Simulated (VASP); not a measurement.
Wanted: the native input for a VASP 6.6.1 run.

```
Task                   : single point
Functional             : PBE
Potentials or basis    : VASP PAW PBE potentials, release 64 (Ta_pv, V_sv)
Cutoff                 : 520 eV
k mesh                 : 5 × 10 × 7
Occupations            : fermi-dirac, width 0.1 eV
Spin                   : collinear spin, antiferromagnetic start
Starting moments       : [0.0, 0.0, 1.8, -1.8] μB
Dipole correction      : no
Further INCAR settings : ALGO = Normal; EDIFF = 1e-06; NBANDS = 36
```

The structure of TaV lies in POSCAR:

```
TaV
1.0
    3.2134000000     -4.6155500000      0.0000000000
    1.6067000000      2.3077750000      0.0000000000
    0.0000000000      0.0000000000      4.3413610000
Ta V
2 2
Direct
    0.0000000000      0.0000000000      0.0000000000
    0.5000000000      0.0000000000      0.0000000000
    0.2500000000      0.5000000000      0.5000000000
    0.7500000000      0.5000000000      0.5000000000
```

The input as run:

INCAR

```
SYSTEM = TaV
ALGO = Normal
EDIFF = 1E-6
ENCUT = 520
GGA = PE
ISIF = 2
ISMEAR = -1
ISPIN = 2
LASPH = .True.
LCHARG = .False.
LMAXMIX = 4
LORBIT = 11
LREAL = .False.
LWAVE = .False.
MAGMOM = 0 0 1.8 -1.8
NBANDS = 36
NELM = 150
PREC = Accurate
SIGMA = 0.1
```

KPOINTS

```
k-points
0
Gamma
  5 10 7
  0 0 0
```

Potentials or basis: VASP PAW PBE potentials, release 64 (Ta_pv, V_sv).

Run with:

```sh
$ cat potpaw_PBE.64/Ta_pv/POTCAR potpaw_PBE.64/V_sv/POTCAR > POTCAR
$ mpirun -np 1 vasp_std > vasp.out
```

Results of the run:

```yaml
Pressure: 0.3 GPa
Band_gap_on_the_k_mesh: zero (filled and empty bands overlap)
Net_moment: 0.00 μB per cell
Valence_electrons_inside_the_program's_atomic_spheres: Ta 9.00; V 11.53
```

Caveat: the moments typed at the start vanished in this run; spin-orbit coupling is left out, which moves the levels of the heavy elements.

Run time: 12 min on 1 thread of Intel Xeon 8481C, on a shared host, peak memory 0.45 GiB.
